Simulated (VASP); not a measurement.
# MoS2 in VASP: further runs

The runs below take MoS2 through single point, with PBE.

Everything below comes from runs of VASP 6.6.1. Logs are shortened: lines on timing, memory, paths and dates and some standing lists are left out, and cuts for length are marked.

**1. The cell of the first run**

The cell holds a slab with vacuum, 3 atoms: a = 3.169 Å, b = 3.169 Å, c = 19.266 Å, α = 90.00°, β = 90.00°, γ = 120.00°.

**2. Single point, PBE**

INCAR reads:

```
ALGO = Normal
DIPOL = 0.5 0.5 0.500
EDIFF = 1E-6
ENCUT = 400
GGA = PE
GGA_COMPAT = F
IDIPOL = 3
ISIF = 2
ISMEAR = 0
LASPH = T
LCHARG = T
LDIPOL = T
LELF = T
LREAL = F
LVACPOTAV = T
LVHAR = T
LWAVE = F
NBANDS = 20
NELM = 120
NELMDL = -8
PREC = Accurate
SIGMA = 0.01
```

KPOINTS reads:

```
k-points
0
Gamma
  6 6 1
```

POSCAR reads:

```
MoS2
1.0
    3.1690000000      0.0000000000      0.0000000000
   -1.5845000000      2.7444345050      0.0000000000
    0.0000000000      0.0000000000     19.2661702360
S Mo
2 1
Direct
    0.3333333333      0.6666666667      0.4186170838
    0.3333333333      0.6666666667      0.5813829162
    0.6666666667      0.3333333333      0.5000000000
```

Potentials or basis: VASP PAW PBE potentials, release 64 (S, Mo_sv).

Launch:

```
$ cat potpaw_PBE.64/S/POTCAR potpaw_PBE.64/Mo_sv/POTCAR > POTCAR
$ mpirun -np 1 vasp_std > vasp.out
```

OUTCAR:

```text
EDIFF = 1E-6
   ENCUT = 400
   GGA = PE
   ISIF = 2
   ISMEAR = 0
   LASPH = T
   LREAL = F
   NELM = 120
   NELMDL = -8
   PREC = Accurate

 ion  position               nearest neighbor table
   1  0.333  0.667  0.419-   3 2.41   3 2.41   3 2.41
   2  0.333  0.667  0.581-   3 2.41   3 2.41   3 2.41
   3  0.667  0.333  0.500-   1 2.41   2 2.41   1 2.41   2 2.41   1 2.41   2 2.41

  LATTYP: Found a hexagonal cell.
 ALAT       =     3.1690000000
 C/A-ratio  =     6.0795740726

  Lattice vectors:

 A1 = (   3.1690000000,   0.0000000000,   0.0000000000)
 A2 = (  -1.5845000000,   2.7444345050,   0.0000000000)
 A3 = (   0.0000000000,   0.0000000000,  19.2661702360)

Analysis of symmetry for initial positions (statically):
=====================================================================
 Subroutine PRICEL returns:
 Original cell was already a primitive cell.

 Routine SETGRP: Setting up the symmetry group for a
 hexagonal supercell.

 Subroutine GETGRP returns: Found 12 space group operations
 (whereof 12 operations were pure point group operations)
 out of a pool of 24 trial point group operations.

The static configuration has the point symmetry D_3h.

Analysis of symmetry for dynamics (positions and initial velocities):
=====================================================================
 Subroutine PRICEL returns:
 Original cell was already a primitive cell.

 Routine SETGRP: Setting up the symmetry group for a
 hexagonal supercell.

 Subroutine GETGRP returns: Found 12 space group operations
 (whereof 12 operations were pure point group operations)
 out of a pool of 24 trial point group operations.

The dynamic configuration has the point symmetry D_3h.

 Subroutine INISYM returns: Found 12 space group operations
 (whereof 12 operations are pure point group operations),
 and found     1 'primitive' translations

----------------------------------------------------------------------------------------

                                     Primitive cell

  volume of cell :     167.5601

  direct lattice vectors                    reciprocal lattice vectors
     3.169000000  0.000000000  0.000000000     0.315556958  0.182186895  0.000000000
[... 68 lines left out ...]
   ENCUT  =  400.0 eV  29.40 Ry    5.42 a.u.   5.17  5.17 31.42*2*pi/ulx,y,z
   NELM   =    120;   NELMIN=  2; NELMDL= -8     # of ELM steps
   EDIFF  = 0.1E-05   stopping-criterion for ELM
   LREAL  =      F    real-space projection
   EDIFFG = 0.1E-04   stopping-criterion for IOM
   NSW    =      0    number of steps for IOM
   IBRION =     -1    ionic relax: 0-MD 1-quasi-New 2-CG
   NFREE  =      0    steps in history (QN), initial steepest desc. (CG)
   ISIF   =      2    stress and relaxation
   ISYM   =      2    0-nonsym 1-usesym 2-fastsym
   POTIM  = 0.5000    time-step for ionic-motion
   TEBEG  =    0.0;   TEEND  =   0.0 temperature during run
   PSTRESS=    0.0 pullay stress
   NELECT =      26.0000    total number of electrons
   NUPDOWN=      -1.0000    fix difference up-down
   EMIN   =  10.00;   EMAX   =-10.00  energy-range for DOS
   EFERMI =   0.00;   METHOD = LEGACY
   ISMEAR =     0;   SIGMA  =   0.01  broadening in eV -4-tet -1-fermi 0-gaus
   EFERMI_NEDOS =   21; number of points for ismear=-14 and -15
   IALGO  =     38    algorithm
   IMIX   =      4    mixing-type and parameters
     AMIX     =   0.40;   BMIX     =  1.00
     AMIX_MAG =   1.60;   BMIX_MAG =  1.00
  volume/ion in A,a.u.               =      55.85       376.92
  Fermi-wavevector in a.u.,A,eV,Ry     =   0.879716  1.662422 10.529550  0.773900
  Thomas-Fermi vector in A             =   1.999978
   LORBIT       =      0    0 simple, 1 ext, 2 COOP (PROOUT), +10 PAW based schemes
   GGA     = PE    functional components
   LHFCALC =     F    Hartree Fock is set to
   AEXX    =    0.0000 exact exchange contribution
   IVDW    =     0    specifies the selected vdW correction
   LEPSILON=     F    determine dielectric tensor
   LRPA    =     F    only Hartree local field effects (RPA)
 non-spin polarized calculation
 Gauss-broadening in eV      SIGMA  =   0.01
  energy-cutoff  :      400.00
  volume of cell :      167.56
 maximum number of plane-waves:      3057
 NGX is ok and might be reduce to    24
   NGX = 11   NGY = 11   NGZ = 63

 dipolmoment           0.000000      0.000000      0.000000 electrons x Angstroem

 number of electron      25.9999999 magnetization

 dipolmoment           0.000000      0.000000     -0.000000 electrons x Angstroem

 Free energy of the ion-electron system (eV)
  ---------------------------------------------------
  ext. energy  EPLUGINS =         0.00000000
  ---------------------------------------------------
  free energy    TOTEN  =       -21.84586095 eV

  energy without entropy =      -21.84586095  energy(sigma->0) =      -21.84586095

 E-fermi :  -1.7278     XC(G=0):  -3.9872

 val. band max:       -1.8333666830   @ k =   0.3333   0.3333   0.0000
 cond. band min:      -0.0999896706   @ k =   0.3333   0.3333   0.0000
 fundamental gap:      1.7333770124
 Fermi energy:        -1.7277674154

 k-point     1 :       0.0000    0.0000    0.0000
  band No.  band energies     occupation
      1     -62.6788      2.00000
      2     -36.8320      2.00000
      3     -36.6082      2.00000
      4     -36.6082      2.00000
      5     -15.9361      2.00000
      6     -14.6459      2.00000
[... 150 lines left out ...]
     19       5.7825      0.00000
     20       7.7984      0.00000

------------------------ aborting loop because EDIFF is reached ----------------------------------------

  FORCE on cell =-STRESS in cart. coord.  units (eV):
  Direction    XX          YY          ZZ          XY          YZ          ZX
  --------------------------------------------------------------------------------------
  -------------------------------------------------------------------------------------
  Total        0.3182413      0.3182413     -0.1409115      0.0000000      0.0000000      0.0000000
  in kB        3.0429625      3.0429625     -1.3473688      0.0000000      0.0000000      0.0000000
  external PRESSURE =       1.5795187 kB  Pullay stress =       0.0000000 kB

 VOLUME and BASIS-vectors are now :
 -----------------------------------------------------------------------------
  energy-cutoff  :      400.00
  volume of cell :      167.56
      direct lattice vectors                 reciprocal lattice vectors
     3.169000000  0.000000000  0.000000000     0.315556958  0.182186895  0.000000000
    -1.584500000  2.744434505  0.000000000     0.000000000  0.364373789  0.000000000
     0.000000000  0.000000000 19.266170236     0.000000000  0.000000000  0.051904452

 POSITION                                       TOTAL-FORCE (eV/Angst)
 -----------------------------------------------------------------------------------
     -0.00000      1.82962      8.06515        -0.000000      0.000000      0.005217
     -0.00000      1.82962     11.20102        -0.000000      0.000000     -0.005217
      1.58450      0.91481      9.63309         0.000000     -0.000000      0.000000
 -----------------------------------------------------------------------------------
    total drift:                               -0.000000      0.000000      0.000000

  FREE ENERGIE OF THE ION-ELECTRON SYSTEM (eV)
  ---------------------------------------------------
  free  energy   TOTEN  =       -21.8458609495 eV

  energy  without entropy=      -21.8458609495  energy(sigma->0) =      -21.84586095

 vacuum level on the upper side and lower side of the slab         4.071         4.071
```

OSZICAR:

```text
N       E                     dE             d eps       ncg     rms          rms(c)
DAV:   1     0.128602939898E+03    0.12860E+03   -0.12410E+04   376   0.837E+02
DAV:   2    -0.136495920511E+02   -0.14225E+03   -0.13897E+03   376   0.213E+02
DAV:   3    -0.231796964665E+02   -0.95301E+01   -0.94324E+01   352   0.491E+01
[... 17 lines left out ...]
DAV:  21    -0.218458331674E+02   -0.11126E-04   -0.10723E-06   284   0.360E-03    0.267E-03
DAV:  22    -0.218458499060E+02   -0.16739E-04   -0.70324E-07   256   0.334E-03    0.752E-04
DAV:  23    -0.218458560314E+02   -0.61254E-05   -0.19517E-07   264   0.127E-03    0.603E-04
DAV:  24    -0.218458602045E+02   -0.41731E-05   -0.16355E-07   268   0.956E-04    0.421E-04
DAV:  25    -0.218458609495E+02   -0.74495E-06   -0.22937E-08   208   0.466E-04
   1 F= -.21845861E+02 E0= -.21845861E+02  d E =-.116703E-51
```

stdout:

```text
POSCAR found type information on POSCAR S Mo
 POSCAR found :  2 types and       3 ions
 scaLAPACK will be used
 LDA part: xc-table for (Slater+PW92), standard interpolation
 POSCAR, INCAR and KPOINTS ok, starting setup
 FFT: planning ... GRIDC
 FFT: planning ... GRID_SOFT
 FFT: planning ... GRID
 WAVECAR not read
 entering main loop
 -----------------------------------------------------------------------------
|                                                                             |
|           W    W    AA    RRRRR   N    N  II  N    N   GGGG   !!!           |
|           W    W   A  A   R    R  NN   N  II  NN   N  G    G  !!!           |
|           W    W  A    A  R    R  N N  N  II  N N  N  G       !!!           |
|           W WW W  AAAAAA  RRRRR   N  N N  II  N  N N  G  GGG   !            |
|           WW  WW  A    A  R   R   N   NN  II  N   NN  G    G                |
|           W    W  A    A  R    R  N    N  II  N    N   GGGG   !!!           |
|                                                                             |
|     Did not find any points to average over, which means that no vacuum     |
|     field-free region was found. Please increase the size of  your cell     |
|     in the dimension of the dipole correction to obtain accurate            |
|     workfunction values.                                                    |
|                                                                             |
 -----------------------------------------------------------------------------
```

Run time: 22 s. Hardware: 1 thread of Intel Xeon 6975P-C (Granite Rapids), shared host; peak memory 0.23 GiB.

What came out:

```
Free energy            : -21.8459 eV
Largest force          : 0.005 eV/Å
Band gap on the k mesh : 1.73 eV, direct
```

Forces on the atoms (eV/Å):
```
S    0.000  0.000  0.005
S    0.000  0.000 -0.005
Mo   0.000  0.000  0.000
```

**3. Single point, PBE**

INCAR reads:

```
PREC     = Accurate       # precision mode
ENCUT    = 400            # plane-wave cutoff, eV
EDIFF    = 1E-6           # SCF threshold, eV
ISMEAR   = 0              # smearing method
SIGMA    = 0.01           # smearing width, eV
LREAL    = False          # projectors in reciprocal space
LASPH    = True           # aspherical terms in the spheres
NELM     = 120            # most SCF steps
ALGO     = Normal         # electronic algorithm
ISIF     = 2              # what is computed and relaxed
LWAVE    = False          # write WAVECAR
LCHARG   = False          # write CHGCAR
LDIPOL   = True         
IDIPOL   = 3            
DIPOL    = 0.5 0.5 0.500
GGA      = PE             # functional
NBANDS   = 20             # bands
GGA_COMPAT= False        
NELMDL   = -8
```

KPOINTS reads:

```
Automatic mesh
0
Gamma
  12 12 1
```

POSCAR is that of step 2.

Potentials or basis: VASP PAW PBE potentials, release 64 (S, Mo_sv).

Launch:

```
$ cat potpaw_PBE.64/S/POTCAR potpaw_PBE.64/Mo_sv/POTCAR > POTCAR
$ mpirun -np 1 vasp_std > vasp.out
```

OUTCAR:

```text
PREC = Accurate
   ENCUT = 400
   EDIFF = 1E-6
   ISMEAR = 0
   LREAL = False
   LASPH = True
   NELM = 120
   ISIF = 2
   GGA = PE
   NELMDL = -8

 ion  position               nearest neighbor table
   1  0.333  0.667  0.419-   3 2.41   3 2.41   3 2.41
   2  0.333  0.667  0.581-   3 2.41   3 2.41   3 2.41
   3  0.667  0.333  0.500-   1 2.41   2 2.41   1 2.41   2 2.41   1 2.41   2 2.41

  LATTYP: Found a hexagonal cell.
 ALAT       =     3.1690000000
 C/A-ratio  =     6.0795740726

  Lattice vectors:

 A1 = (   3.1690000000,   0.0000000000,   0.0000000000)
 A2 = (  -1.5845000000,   2.7444345050,   0.0000000000)
 A3 = (   0.0000000000,   0.0000000000,  19.2661702360)

Analysis of symmetry for initial positions (statically):
=====================================================================
 Subroutine PRICEL returns:
 Original cell was already a primitive cell.

 Routine SETGRP: Setting up the symmetry group for a
 hexagonal supercell.

 Subroutine GETGRP returns: Found 12 space group operations
 (whereof 12 operations were pure point group operations)
 out of a pool of 24 trial point group operations.

[... 166 lines left out ...]
 cond. band min:      -0.1003585728   @ k =   0.3333   0.3333   0.0000
 fundamental gap:      1.7349516392
 Fermi energy:        -1.7284001715

 k-point     1 :       0.0000    0.0000    0.0000
  band No.  band energies     occupation
      1     -62.6804      2.00000
      2     -36.8316      2.00000
      3     -36.6106      2.00000
      4     -36.6106      2.00000
      5     -15.9367      2.00000
      6     -14.6466      2.00000
[... 426 lines left out ...]
     19       5.7817      0.00000
     20       7.7979      0.00000

------------------------ aborting loop because EDIFF is reached ----------------------------------------

 vacuum level on the upper side and lower side of the slab       (xc-potential included)        -0.142        -0.142

  FORCE on cell =-STRESS in cart. coord.  units (eV):
  Direction    XX          YY          ZZ          XY          YZ          ZX
  --------------------------------------------------------------------------------------
  -------------------------------------------------------------------------------------
  Total        0.3193417      0.3193417     -0.1516007      0.0000000      0.0000000     -0.0000000
  in kB        3.0534841      3.0534841     -1.4495768      0.0000000      0.0000000     -0.0000000
  external PRESSURE =       1.5524638 kB  Pullay stress =       0.0000000 kB

 VOLUME and BASIS-vectors are now :
 -----------------------------------------------------------------------------
  energy-cutoff  :      400.00
  volume of cell :      167.56
      direct lattice vectors                 reciprocal lattice vectors
     3.169000000  0.000000000  0.000000000     0.315556958  0.182186895  0.000000000
    -1.584500000  2.744434505  0.000000000     0.000000000  0.364373789  0.000000000
     0.000000000  0.000000000 19.266170236     0.000000000  0.000000000  0.051904452

 POSITION                                       TOTAL-FORCE (eV/Angst)
 -----------------------------------------------------------------------------------
     -0.00000      1.82962      8.06515         0.000000     -0.000000      0.008797
     -0.00000      1.82962     11.20102         0.000000     -0.000000     -0.008797
      1.58450      0.91481      9.63309        -0.000000      0.000000      0.000000
 -----------------------------------------------------------------------------------
    total drift:                               -0.000000      0.000000      0.000000

  FREE ENERGIE OF THE ION-ELECTRON SYSTEM (eV)
  ---------------------------------------------------
  free  energy   TOTEN  =       -21.8472726443 eV

  energy  without entropy=      -21.8472726443  energy(sigma->0) =      -21.84727264

 vacuum level on the upper side and lower side of the slab         3.981         3.981
```

OSZICAR:

```text
N       E                     dE             d eps       ncg     rms          rms(c)
DAV:   1     0.125026006781E+03    0.12503E+03   -0.12548E+04  1016   0.858E+02
DAV:   2    -0.151582803482E+02   -0.14018E+03   -0.13748E+03  1072   0.211E+02
DAV:   3    -0.232255855808E+02   -0.80673E+01   -0.80113E+01   972   0.462E+01
DAV:   4    -0.233499813526E+02   -0.12440E+00   -0.12428E+00  1004   0.614E+00
[... 16 lines left out ...]
DAV:  21    -0.218472443438E+02   -0.10943E-04   -0.12107E-06   792   0.370E-03    0.265E-03
DAV:  22    -0.218472606815E+02   -0.16338E-04   -0.65220E-07   680   0.326E-03    0.817E-04
DAV:  23    -0.218472676600E+02   -0.69785E-05   -0.23496E-07   744   0.138E-03    0.581E-04
DAV:  24    -0.218472719211E+02   -0.42610E-05   -0.16732E-07   740   0.990E-04    0.369E-04
DAV:  25    -0.218472726443E+02   -0.72328E-06   -0.21453E-08   592   0.447E-04
   1 F= -.21847273E+02 E0= -.21847273E+02  d E =-.180007E-53
```

It took 46 s on 1 thread of Intel Xeon 6975P-C (Granite Rapids), shared host; peak memory 0.23 GiB.

Results:

| Quantity | Value |
| --- | --- |
| Free energy | -21.8473 eV |
| Largest force | 0.009 eV/Å |
| Band gap on the k mesh | 1.73 eV, direct |

Forces on the atoms (eV/Å):
```
S    0.000  0.000  0.009
S    0.000  0.000 -0.009
Mo   0.000  0.000  0.000
```

**4. Single point, PBE**

This run uses another cell than the first one, of 87.15 Å³/atom, 1.560 times its volume.

INCAR reads:

```
PREC = Accurate
ENCUT = 400
EDIFF = 1E-6
ISMEAR = 0
SIGMA = 0.05
LREAL = False
LASPH = True
NELM = 120
ALGO = Normal
ISIF = 2
LWAVE = False
LCHARG = False
LDIPOL = True
IDIPOL = 3
DIPOL = 0.5 0.5 0.437
GGA = PE
NBANDS = 20
GGA_COMPAT = False
NELMDL = -8
```

KPOINTS is that of step 3.

POSCAR reads:

```
MoS2
1.0
    3.1690000002      0.0000000000      0.0000000000
   -1.5845000001      2.7444345048      0.0000000000
    0.0000000000      0.0000000000     30.0605920028
S Mo
2 1
Direct
    0.3333333333      0.6666666667      0.3846351024
    0.3333333333      0.6666666667      0.4889535481
    0.6666666667      0.3333333333      0.4367943252
```

Launch:

```
$ cat potpaw_PBE.64/S/POTCAR potpaw_PBE.64/Mo_sv/POTCAR > POTCAR
$ mpirun -np 1 vasp_std > vasp.out
```

It took 73 s on 1 thread of Intel Xeon 6975P-C (Granite Rapids), shared host; peak memory 0.31 GiB.

The run converged. Its results:

```yaml
Free_energy: -21.8472 eV
Largest_force: 0.009 eV/Å
Band_gap_on_the_k_mesh: 1.73 eV, direct
```

Forces on the atoms (eV/Å):
```
S    0.000  0.000  0.009
S    0.000  0.000 -0.009
Mo   0.000  0.000  0.000
```

Levels at points of the mesh, in eV from the valence-band top:
```tsv
k point	band 10	band 11	band 12	band 13	band 14	band 15	band 16	band 17
(0.00, 0.00, 0.00)	-1.82	-1.46	-1.46	-0.05	2.80	2.80	3.03	3.03
(0.50, 0.00, 0.00)	-3.14	-1.92	-0.93	-0.63	2.30	2.81	3.90	4.33
```

(Part 1 of 2 ends here.)
